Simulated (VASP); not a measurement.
Zn3SnO:

```
CELL_PARAMETERS angstrom
4.08997 0.00000 0.00000
0.00000 4.08997 0.00000
0.00000 0.00000 4.08997
ATOMIC_POSITIONS crystal
Zn 0.00000 0.50000 0.50000
Zn 0.50000 0.00000 0.50000
Zn 0.50000 0.50000 0.00000
Sn 0.50000 0.50000 0.50000
O 0.00000 0.00000 0.00000
```

The cell was generated, and may not be a known phase.

| Quantity | Value |
| --- | --- |
| Program | VASP 6.6.1 |
| Task | relaxation of cell and atoms |
| Functional | PBE |
| Potentials or basis | VASP PAW PBE potentials, release 64 (Zn, Sn_d, O_h) |
| Cutoff | 1340 eV |
| k mesh | 4 × 4 × 4 |
| Occupations | gaussian, width 0.1 eV |
| Spin | no spin polarisation |

At the start: pressure 93.0 GPa; volume 13.68 Å³/atom.

Task: Where does the relaxation end?

Result: Over 5 steps the energy falls by 1910.4 meV/atom and the volume is 26.47 Å³/atom (+93.5 %); space group Pm-3m (No. 221, to 0.1 Å) before and after.

The path:
| step | energy change (eV) | largest force (eV/Å) | pressure (GPa) | volume (Å³) |
| --- | --- | --- | --- | --- |
| 1 | 0.0000 | 0.0000 | 93.00 | 68.42 |
| 2 | -8.6714 | 0.0000 | -4.56 | 181.04 |
| 3 | -9.4980 | 0.0000 | 2.18 | 123.19 |
| 4 | -9.5416 | 0.0000 | -0.77 | 136.05 |
| 5 | -9.5519 | 0.0000 | -0.11 | 132.36 |

Final structure:
```
Zn Sn O
1.0
     5.09622    0.00000    0.00000
     0.00000    5.09622    0.00000
     0.00000    0.00000    5.09622
Zn Sn O
3 1 1
Direct
  0.00000 0.50000 0.50000
  0.50000 0.00000 0.50000
  0.50000 0.50000 0.00000
  0.50000 0.50000 0.50000
  0.00000 0.00000 0.00000
```

Caveat: the k points lie up to 0.31 Å⁻¹ apart in the final cell; the volume moved by over 15 % at a fixed basis, so the end points are rough.

Run time: the PBE cell relaxation behind this (5 atoms in its input) took 11 min of wall time on one MPI rank of AMD EPYC 7R43 (Zen 3). Command: `mpirun -np 1 vasp_std > vasp.out`. The host was shared, so the time is rough.
